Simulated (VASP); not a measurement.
# Ge (P6_3/mmc) in VASP: single point with r2SCAN

Aim: the single point of Ge with r2SCAN.

Program: VASP 6.6.1. These are calculated values, not measurements. Logs are shortened: lines on timing, memory, paths and dates and some standing lists are left out, and cuts for length are marked.

### 1 The cell of the first run

Symmetry: P6_3/mmc, No. 194, hexagonal system. Conventional cell: a = 3.998 Å, b = 3.998 Å, c = 6.599 Å, α = 90.00°, β = 90.00°, γ = 120.00°. Within 3.2 Å of Ge (site symmetry 3m) lie 4 Ge at 2.45 to 2.47 Å.

This isn't the form of Ge at room conditions, which is diamond.

### 2 Single point, r2SCAN

POSCAR reads:

```
Ge
1.0
    3.9975860000      0.0000000000      0.0000000000
   -1.9987930000      3.4620110000      0.0000000000
    0.0000000000      0.0000000000      6.5993780000
Ge
4
Direct
    0.6666666667      0.3333333333      0.0629010000
    0.3333333333      0.6666666667      0.5629010000
    0.6666666667      0.3333333333      0.4370990000
    0.3333333333      0.6666666667      0.9370990000
```

INCAR.step1 reads:

```
ALGO = Normal ; EDIFF = 1E-5
ENCUT = 550 ; GGA = PE
GGA_COMPAT = False ; ISMEAR = 1
LASPH = True ; LCHARG = False
LREAL = False ; LWAVE = True
NBANDS = 36 ; NELM = 120
PREC = Accurate ; SIGMA = 0.05
```

INCAR.step2 reads:

```
ALGO = Normal ; EDIFF = 1E-6
ENCUT = 550 ; GGA_COMPAT = False
ISIF = 2 ; ISMEAR = 1
ISTART = 1 ; LASPH = True
LCHARG = True ; LELF = True
LMIXTAU = True ; LREAL = False
LVHAR = True ; LWAVE = False
METAGGA = R2SCAN ; NBANDS = 36
NELM = 120 ; PREC = Accurate
SIGMA = 0.05
```

KPOINTS reads:

```
k-points
0
Gamma
  10 10 6
```

Potentials or basis: VASP PAW PBE potentials, release 64 (Ge_d).

Command:

```bash
cat potpaw_PBE.64/Ge_d/POTCAR > POTCAR
cp INCAR.step1 INCAR
mpirun -np 1 vasp_std > vasp.out
cp INCAR.step2 INCAR
mpirun -np 1 vasp_std > vasp.out
```

OUTCAR:

```text
EDIFF = 1E-6
   ENCUT = 550
   ISIF = 2
   ISMEAR = 1
   ISTART = 1
   LASPH = True
   LREAL = False
   METAGGA = R2SCAN
   NELM = 120
   PREC = Accurate

 ion  position               nearest neighbor table
   1  0.667  0.333  0.063-   4 2.45   4 2.45   4 2.45   3 2.47
   2  0.333  0.667  0.563-   3 2.45   3 2.45   3 2.45   4 2.47
   3  0.667  0.333  0.437-   2 2.45   2 2.45   2 2.45   1 2.47
   4  0.333  0.667  0.937-   1 2.45   1 2.45   1 2.45   2 2.47

  LATTYP: Found a hexagonal cell.
 ALAT       =     3.9975860000
 C/A-ratio  =     1.6508407824

  Lattice vectors:

 A1 = (   3.9975860000,   0.0000000000,   0.0000000000)
 A2 = (  -1.9987930000,   3.4620110000,   0.0000000000)
 A3 = (   0.0000000000,   0.0000000000,   6.5993780000)

Analysis of symmetry for initial positions (statically):
=====================================================================
 Subroutine PRICEL returns:
 Original cell was already a primitive cell.

 Routine SETGRP: Setting up the symmetry group for a
 hexagonal supercell.

 Subroutine GETGRP returns: Found 24 space group operations
 (whereof 12 operations were pure point group operations)
 out of a pool of 24 trial point group operations.

The static configuration has the point symmetry D_3d.
 The point group associated with its full space group is D_6h.

Analysis of symmetry for dynamics (positions and initial velocities):
=====================================================================
 Subroutine PRICEL returns:
 Original cell was already a primitive cell.

 Routine SETGRP: Setting up the symmetry group for a
 hexagonal supercell.

 Subroutine GETGRP returns: Found 24 space group operations
 (whereof 12 operations were pure point group operations)
 out of a pool of 24 trial point group operations.

The dynamic configuration has the point symmetry D_3d.
 The point group associated with its full space group is D_6h.

 Subroutine INISYM returns: Found 24 space group operations
 (whereof 12 operations are pure point group operations),
 and found     1 'primitive' translations

----------------------------------------------------------------------------------------

                                     Primitive cell

  volume of cell :      91.3333

  direct lattice vectors                    reciprocal lattice vectors
     3.997586000  0.000000000  0.000000000     0.250150966  0.144424729  0.000000000
    -1.998793000  3.462011000  0.000000000     0.000000000  0.288849458  0.000000000
     0.000000000  0.000000000  6.599378000     0.000000000  0.000000000  0.151529432

  length of vectors
     3.997586000  3.997585974  6.599378000     0.288849456  0.288849458  0.151529432

  position of ions in fractional coordinates (direct lattice)
     0.666666667  0.333333333  0.062901000
     0.333333333  0.666666667  0.562901000
     0.666666667  0.333333333  0.437099000
     0.333333333  0.666666667  0.937099000

  ion indices of the primitive-cell ions
   primitive index   ion index
                 1           1
                 2           2
                 3           3
                 4           4

----------------------------------------------------------------------------------------

 KPOINTS: k-points

Automatic generation of k-mesh.
 Grid dimensions read from file:
 generate k-points for:   10   10    6

 Generating k-lattice:

  Cartesian coordinates                     Fractional coordinates (reciprocal lattice)
     0.025015097  0.014442473  0.000000000     0.100000000  0.000000000  0.000000000
     0.000000000  0.028884946  0.000000000     0.000000000  0.100000000  0.000000000
     0.000000000  0.000000000  0.025254905     0.000000000  0.000000000  0.166666667

  Length of vectors
     0.028884946  0.028884946  0.025254905

  Shift w.r.t. Gamma in fractional coordinates (k-lattice)
     0.000000000  0.000000000  0.000000000

 Subroutine IBZKPT returns following result:
 ===========================================

 Found     56 irreducible k-points:

 Following reciprocal coordinates:
            Coordinates               Weight
  0.000000  0.000000  0.000000      1.000000
  0.100000  0.000000  0.000000      6.000000
  0.200000  0.000000  0.000000      6.000000
  0.300000  0.000000  0.000000      6.000000
  0.400000  0.000000  0.000000      6.000000
  0.500000  0.000000  0.000000      3.000000
[... 16 lines left out ...]
  0.300000  0.100000  0.166667     24.000000
  0.400000  0.100000  0.166667     24.000000
 [... further k-points ...]
   k-points           NKPTS =     56   k-points in BZ     NKDIM =     56   number of bands    NBANDS=     36
   number of dos      NEDOS =    301   number of ions     NIONS =      4
   total plane-waves  NPLWV =  51200
   dimension x,y,z NGX =    32 NGY =   32 NGZ =   50
   dimension x,y,z NGXF=    64 NGYF=   64 NGZF=  100
   ions per type =               4
   NGX,Y,Z   is equivalent  to a cutoff of  13.31, 13.31, 12.60 a.u.
   NGXF,Y,Z  is equivalent  to a cutoff of  26.62, 26.62, 25.19 a.u.
 SYSTEM =  unknown system
   PREC   = accura    normal or accurate (medium, high low for compatibility)
   ISTART =      1    job   : 0-new  1-cont  2-samecut
   ICHARG =      0    charge: 1-file 2-atom 10-const
   ISPIN  =      1    spin polarized calculation?
   LNONCOLLINEAR =      F non collinear calculations
   LSORBIT =      F    spin-orbit coupling
   LASPH  =      T    aspherical Exc in radial PAW
   ENCUT  =  550.0 eV  40.42 Ry    6.36 a.u.   7.64  7.64 12.62*2*pi/ulx,y,z
   NELM   =    120;   NELMIN=  2; NELMDL=  0     # of ELM steps
   EDIFF  = 0.1E-05   stopping-criterion for ELM
   LREAL  =      F    real-space projection
   EDIFFG = 0.1E-04   stopping-criterion for IOM
   NSW    =      0    number of steps for IOM
   IBRION =     -1    ionic relax: 0-MD 1-quasi-New 2-CG
   NFREE  =      0    steps in history (QN), initial steepest desc. (CG)
   ISIF   =      2    stress and relaxation
   ISYM   =      2    0-nonsym 1-usesym 2-fastsym
   POTIM  = 0.5000    time-step for ionic-motion
   TEBEG  =    0.0;   TEEND  =   0.0 temperature during run
   PSTRESS=    0.0 pullay stress
   NELECT =      56.0000    total number of electrons
   NUPDOWN=      -1.0000    fix difference up-down
   EMIN   =  10.00;   EMAX   =-10.00  energy-range for DOS
   EFERMI =   0.00;   METHOD = LEGACY
   ISMEAR =     1;   SIGMA  =   0.05  broadening in eV -4-tet -1-fermi 0-gaus
   EFERMI_NEDOS =   21; number of points for ismear=-14 and -15
   IALGO  =     38    algorithm
   IMIX   =      4    mixing-type and parameters
     AMIX     =   0.40;   BMIX     =  1.00
     AMIX_MAG =   1.60;   BMIX_MAG =  1.00
  volume/ion in A,a.u.               =      22.83       154.09
  Fermi-wavevector in a.u.,A,eV,Ry     =   1.390788  2.628209 26.317649  1.934293
  Thomas-Fermi vector in A             =   2.514690
   LORBIT       =      0    0 simple, 1 ext, 2 COOP (PROOUT), +10 PAW based schemes
   METAGGA = R2SCAN    functional components
   LHFCALC =     F    Hartree Fock is set to
   AEXX    =    0.0000 exact exchange contribution
   IVDW    =     0    specifies the selected vdW correction
   LEPSILON=     F    determine dielectric tensor
   LRPA    =     F    only Hartree local field effects (RPA)
 non-spin polarized calculation
 Methfessel and Paxton  Order N= 1 SIGMA  =   0.05
  energy-cutoff  :      550.00
  volume of cell :       91.33
 maximum number of plane-waves:      2702
 NGX is ok and might be reduce to    32

 number of electron      55.9999979 magnetization

 Free energy of the ion-electron system (eV)
  ---------------------------------------------------
  ext. energy  EPLUGINS =         0.00000000
  ---------------------------------------------------
  free energy    TOTEN  =       -55.41830336 eV

  energy without entropy =      -55.41829954  energy(sigma->0) =      -55.41830209

 E-fermi :   4.9302     XC(G=0): -10.7696

 val. band max:        4.8951200544   @ k =   0.0000   0.0000   0.0000
 cond. band min:       4.9599077580   @ k =   0.0000   0.0000   0.0000
 fundamental gap:      0.0647877036
 Fermi energy:         4.9301960418

 k-point     1 :       0.0000    0.0000    0.0000
  band No.  band energies     occupation
      1     -20.8017      2.00000
      2     -20.8017      2.00000
      3     -20.7625      2.00000
      4     -20.7615      2.00000
      5     -20.7615      2.00000
      6     -20.7492      2.00000
[... 28 lines left out ...]
     35       9.5959      0.00000
     36      11.4757      0.00000

 k-point     2 :       0.1000    0.0000    0.0000
  band No.  band energies     occupation
      1     -20.8084      2.00000
      2     -20.8039      2.00000
      3     -20.7689      2.00000
      4     -20.7652      2.00000
      5     -20.7615      2.00000
      6     -20.7410      2.00000
[... 28 lines left out ...]
     35      10.0588      0.00000
     36      11.6381      0.00000

 k-point     3 :       0.2000    0.0000    0.0000
  band No.  band energies     occupation
      1     -20.8179      2.00000
      2     -20.8077      2.00000
      3     -20.7802      2.00000
      4     -20.7724      2.00000
      5     -20.7596      2.00000
      6     -20.7299      2.00000
[... 28 lines left out ...]
     35      10.7824      0.00000
     36      11.2154      0.00000
[... 742 lines left out ...]
 k-point    23 :       0.3000    0.1000    0.1667
  band No.  band energies     occupation
      1     -20.8182      2.00000
      2     -20.8130      2.00000
      3     -20.7942      2.00000
      4     -20.7891      2.00000
      5     -20.7434      2.00000
      6     -20.7145      2.00000
[... 28 lines left out ...]
     35      12.0104      0.00000
     36      12.3737      0.00000

 k-point    24 :       0.4000    0.1000    0.1667
  band No.  band energies     occupation
      1     -20.8155      2.00000
      2     -20.8128      2.00000
      3     -20.8032      2.00000
      4     -20.7921      2.00000
      5     -20.7307      2.00000
      6     -20.7065      2.00000
[... 28 lines left out ...]
     35      13.3994      0.00000
     36      13.7153      0.00000

 [... further k-points ...]

------------------------ aborting loop because EDIFF is reached ----------------------------------------

  FORCE on cell =-STRESS in cart. coord.  units (eV):
  Direction    XX          YY          ZZ          XY          YZ          ZX
  --------------------------------------------------------------------------------------
  -------------------------------------------------------------------------------------
  Total       -0.0058485     -0.0058485      0.1044225      0.0000000     -0.0000000      0.0000000
  in kB       -0.1025957     -0.1025957      1.8317896      0.0000000     -0.0000000      0.0000000
  external PRESSURE =       0.5421994 kB  Pullay stress =       0.0000000 kB

 VOLUME and BASIS-vectors are now :
 -----------------------------------------------------------------------------
  energy-cutoff  :      550.00
  volume of cell :       91.33
      direct lattice vectors                 reciprocal lattice vectors
     3.997586000  0.000000000  0.000000000     0.250150966  0.144424729  0.000000000
    -1.998793000  3.462011000  0.000000000     0.000000000  0.288849458  0.000000000
     0.000000000  0.000000000  6.599378000     0.000000000  0.000000000  0.151529432

 POSITION                                       TOTAL-FORCE (eV/Angst)
 -----------------------------------------------------------------------------------
      1.99879      1.15400      0.41511        -0.000000     -0.000000      0.003688
     -0.00000      2.30801      3.71480         0.000000      0.000000      0.003688
      1.99879      1.15400      2.88458        -0.000000     -0.000000     -0.003688
     -0.00000      2.30801      6.18427         0.000000      0.000000     -0.003688
 -----------------------------------------------------------------------------------
    total drift:                                0.000000     -0.000000      0.000000

  FREE ENERGIE OF THE ION-ELECTRON SYSTEM (eV)
  ---------------------------------------------------
  free  energy   TOTEN  =       -55.4183033578 eV

  energy  without entropy=      -55.4182995407  energy(sigma->0) =      -55.41830209
```

Wall time 15 min (1 thread of Oxide Virtual Turin-like, shared host); peak memory 0.28 GiB.

What came out:

```yaml
Free_energy: -55.4183 eV
Pressure: 0.1 GPa
Largest_force: 0.004 eV/Å
Band_gap_on_the_k_mesh: 0.06 eV
```

Forces on the atoms (eV/Å):
```
Ge   0.000  0.000  0.004
Ge   0.000  0.000  0.004
Ge   0.000  0.000 -0.004
Ge   0.000  0.000 -0.004
```

Levels at points of the mesh, in eV from the valence-band top:
| k point | band 25 | band 26 | band 27 | band 28 | band 29 | band 30 | band 31 | band 32 |
| --- | --- | --- | --- | --- | --- | --- | --- | --- |
| (0.00, 0.00, 0.00) | -1.68 | -0.29 | 0.00 | 0.00 | 0.06 | 0.24 | 2.30 | 2.30 |
| (0.50, 0.00, 0.00) | -4.87 | -3.34 | -3.02 | -1.65 | 0.63 | 1.82 | 3.72 | 3.84 |
| (0.00, 0.00, 0.50) | -1.02 | -1.02 | -1.02 | -1.02 | 0.85 | 0.85 | 3.46 | 3.46 |
| (0.50, 0.00, 0.50) | -2.78 | -2.78 | -2.65 | -2.65 | 0.63 | 0.63 | 2.27 | 2.27 |

Caveat: the PAW data sets were made with another functional, which shifts forces and pressure a little. A k mesh can miss the band edges.
